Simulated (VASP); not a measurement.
# In2C in VASP: relaxation of the atoms with PBE

Aim: the relaxation of the atoms of In2C with PBE.

Program: VASP 6.6.1. These are calculated values, not measurements. Logs are shortened: lines on timing, memory, paths and dates and some standing lists are left out, and cuts for length are marked.

### 1 The cell of the first run

The cell holds a slab with vacuum, 3 atoms: a = 3.390 Å, b = 3.387 Å, c = 18.369 Å, α = 90.00°, β = 90.00°, γ = 120.04°.

### 2 Relaxation of the atoms, PBE

Input file INCAR:

```
  PREC = Accurate
  ENCUT = 520
  EDIFF = 1E-7
  ISMEAR = 0
  SIGMA = 0.1
  LREAL = F
  LASPH = T
  NELM = 120
  ALGO = Normal
  ISIF = 2
  LWAVE = F
  LCHARG = F
  LDIPOL = T
  IDIPOL = 3
  DIPOL = 0.5 0.5 0.356
  GGA = PE
  IBRION = 2
  NSW = 36
  EDIFFG = -0.025
  GGA_COMPAT = F
  NELMIN = 4
  NELMDL = -8
```

Input file KPOINTS:

```
Automatic mesh
0
Gamma
  9 9 1
```

Input file POSCAR:

```
In2C
1.0
    3.3902139325      0.0000000000      0.0000000000
   -1.6951069662      2.9318079055      0.0000000000
    0.0000000000      0.0000000000     18.3692826032
In C
2 1
Selective dynamics
Direct
    0.3342898530      0.6685797059      0.2177548294  F F F
    0.6685668097      0.3371336194      0.3739548654  F F F
    0.8352334764      0.6704669527      0.4774055297  F F T
```

Potentials or basis: VASP PAW PBE potentials, release 64 (In_d, C).

Run with:

```
cat potpaw_PBE.64/In_d/POTCAR potpaw_PBE.64/C/POTCAR > POTCAR
mpirun -np 1 vasp_std > vasp.out
```

OUTCAR:

```text
PREC = Accurate
   ENCUT = 520
   EDIFF = 1E-7
   ISMEAR = 0
   LREAL = F
   LASPH = T
   NELM = 120
   ISIF = 2
   GGA = PE
   IBRION = 2
   NSW = 36
   EDIFFG = -0.025
   NELMIN = 4
   NELMDL = -8

 ion  position               nearest neighbor table
   1  0.334  0.669  0.218-   2 3.47   2 3.47   2 3.47
   2  0.669  0.337  0.374-   3 2.14   1 3.47   1 3.47   1 3.47
   3  0.835  0.670  0.477-   2 2.14

  Warning from LATTYP: Monoclinic adjustment (A1->A3, A2->A1, A3->A2)!
  LATTYP: Found a base centered orthorhombic cell.
 ALAT       =     3.3902139325
 B/A-ratio  =     1.7295710323
 C/A-ratio  =     5.4183255007

  Lattice vectors:

 A1 = (   1.6951069662,  -2.9318079055,   0.0000000000)
 A2 = (   1.6951069663,   2.9318079055,   0.0000000000)
 A3 = (   0.0000000000,   0.0000000000,  18.3692826032)

Analysis of symmetry for initial positions (statically):
=====================================================================
 Subroutine PRICEL returns:
 Original cell was already a primitive cell.

 Routine SETGRP: Setting up the symmetry group for a
 base centered orthorhombic supercell.

 Subroutine GETGRP returns: Found  2 space group operations
 (whereof  2 operations were pure point group operations)
 out of a pool of  8 trial point group operations.

The static configuration has the point symmetry C_1h.

Analysis of symmetry for dynamics (positions and initial velocities):
=====================================================================
 Subroutine PRICEL returns:
 Original cell was already a primitive cell.

 Routine SETGRP: Setting up the symmetry group for a
 base centered orthorhombic supercell.

 Subroutine GETGRP returns: Found  2 space group operations
 (whereof  2 operations were pure point group operations)
 out of a pool of  8 trial point group operations.

The dynamic configuration has the point symmetry C_1h.

Analysis of constrained symmetry for selective dynamics:
=====================================================================
 Subroutine PRICEL returns:
 Original cell was already a primitive cell.

 Routine SETGRP: Setting up the symmetry group for a
 base centered orthorhombic supercell.

 Subroutine GETGRP returns: Found  2 space group operations
 (whereof  2 operations were pure point group operations)
 out of a pool of  8 trial point group operations.

The constrained configuration has the point symmetry C_1h.

 Subroutine INISYM returns: Found  2 space group operations
 (whereof  2 operations are pure point group operations),
[... 113 lines left out ...]
   EFERMI_NEDOS =   21; number of points for ismear=-14 and -15
   IALGO  =     38    algorithm
   IMIX   =      4    mixing-type and parameters
     AMIX     =   0.40;   BMIX     =  1.00
     AMIX_MAG =   1.60;   BMIX_MAG =  1.00
  volume/ion in A,a.u.               =      60.86       410.71
  Fermi-wavevector in a.u.,A,eV,Ry     =   0.896665  1.694452 10.939199  0.804008
  Thomas-Fermi vector in A             =   2.019152
   LORBIT       =      0    0 simple, 1 ext, 2 COOP (PROOUT), +10 PAW based schemes
   GGA     = PE    functional components
   LHFCALC =     F    Hartree Fock is set to
   AEXX    =    0.0000 exact exchange contribution
   IVDW    =     0    specifies the selected vdW correction
   LEPSILON=     F    determine dielectric tensor
   LRPA    =     F    only Hartree local field effects (RPA)
 conjugate gradient relaxation of ions
 non-spin polarized calculation
 Gauss-broadening in eV      SIGMA  =   0.10
  energy-cutoff  :      520.00
  volume of cell :      182.58
 maximum number of plane-waves:      4941
 NGX is ok and might be reduce to    28
   NGX = 13   NGY = 13   NGZ = 69

--------------------------------------- Ionic step        1  -------------------------------------------

 number of electron      30.0000003 magnetization

 Free energy of the ion-electron system (eV)
  ---------------------------------------------------
  ext. energy  EPLUGINS =         0.00000000
  ---------------------------------------------------
  free energy    TOTEN  =        -8.12994744 eV

  energy without entropy =       -8.12392914  energy(sigma->0) =       -8.12693829

------------------------ aborting loop because EDIFF is reached ----------------------------------------

  FORCE on cell =-STRESS in cart. coord.  units (eV):
  Direction    XX          YY          ZZ          XY          YZ          ZX
  --------------------------------------------------------------------------------------
  -------------------------------------------------------------------------------------
  Total       -1.9093013     -1.6375633     -0.5565060     -0.0000000      1.3731806      0.0000000
  in kB      -16.7544527    -14.3699044     -4.8834371     -0.0000000     12.0498994      0.0000000
  external PRESSURE =     -12.0025981 kB  Pullay stress =       0.0000000 kB
[... 61 lines left out ...]
--------------------------------------- Ionic step        3  -------------------------------------------

 number of electron      30.0000003 magnetization

 dipolmoment           0.000000      0.000000      0.161393 electrons x Angstroem

 Free energy of the ion-electron system (eV)
  ---------------------------------------------------
  ext. energy  EPLUGINS =         0.00000000
  ---------------------------------------------------
  free energy    TOTEN  =        -8.13045195 eV

  energy without entropy =       -8.12414230  energy(sigma->0) =       -8.12729713

 E-fermi :  -1.2644     XC(G=0):  -4.5120

 val. band max:       -1.3086081145   @ k =   0.2222   0.0000   0.0000
 cond. band min:      -1.2366573283   @ k =   0.3333   0.3333   0.0000
 fundamental gap:      0.0719507861
 Fermi energy:        -1.2644186256

 k-point     1 :       0.0000    0.0000    0.0000
  band No.  band energies     occupation
      1     -15.8433      2.00000
      2     -15.7983      2.00000
      3     -15.7676      2.00000
      4     -15.7636      2.00000
      5     -15.6716      2.00000
      6     -15.6564      2.00000
[... 505 lines left out ...]
      6     -15.6255      2.00000
[... 11 lines left out ...]
     18       0.1469      0.00000
     19       2.6943      0.00000

 [... further k-points ...]

------------------------ aborting loop because EDIFF is reached ----------------------------------------

 vacuum level on the upper side and lower side of the slab       (xc-potential included)         1.344        -1.592

  FORCE on cell =-STRESS in cart. coord.  units (eV):
  Direction    XX          YY          ZZ          XY          YZ          ZX
  --------------------------------------------------------------------------------------
  -------------------------------------------------------------------------------------
  Total       -1.9206928     -1.6945549     -0.7381121     -0.0000000      1.2785737      0.0000000
  in kB      -16.8544149    -14.8700148     -6.4770625     -0.0000000     11.2197075      0.0000000
  external PRESSURE =     -12.7338308 kB  Pullay stress =       0.0000000 kB
[... 18 lines left out ...]
  FREE ENERGIE OF THE ION-ELECTRON SYSTEM (eV)
  ---------------------------------------------------
  free  energy   TOTEN  =        -8.1304519508 eV

  energy  without entropy=       -8.1241423040  energy(sigma->0) =       -8.12729713

 reached required accuracy - stopping structural energy minimisation

 vacuum level on the upper side and lower side of the slab         5.478         2.451
```

Run time: 11 min. Hardware: 1 thread of Intel Xeon 8259CL, shared host; peak memory 0.38 GiB.

What came out:

```
Free energy               : -8.1305 eV
Energy gained by relaxing : 0.2 meV/atom
Ionic steps               : 3
Band gap on the k mesh    : zero (bands 15 and 16 overlap by 1.93 eV)
```

Step by step:
```csv
step,energy change (eV),largest force on free atoms (eV/Å),pressure (GPa)
1,0.0000,0.0914,-1.20
2,-0.0003,0.0549,-1.23
3,-0.0005,0.0041,-1.27
```

Final structure:
```yaml
crystal:
  lattice:
    - [3.39021, 0.00000, 0.00000]
    - [-1.69511, 2.93181, 0.00000]
    - [0.00000, 0.00000, 18.36928]
  atoms:
    - { symbol: In, position: [0.33429, 0.66858, 0.21775] }
    - { symbol: In, position: [0.66857, 0.33713, 0.37395] }
    - { symbol: C, position: [0.83523, 0.67047, 0.47804] }
```

Levels at points of the mesh, in eV from the Fermi level:
| k point | band 12 | band 13 | band 14 | band 15 | band 16 | band 17 | band 18 | band 19 |
| --- | --- | --- | --- | --- | --- | --- | --- | --- |
| (0.00, 0.00, 0.00) | -7.73 | -5.12 | -1.42 | 1.28 | 1.42 | 1.51 | 3.74 | 5.33 |

Caveat: spin-orbit coupling is left out, which moves the levels of the heavy elements.

The gap in the log of VASP goes by the Fermi energy; the results here count the filled bands.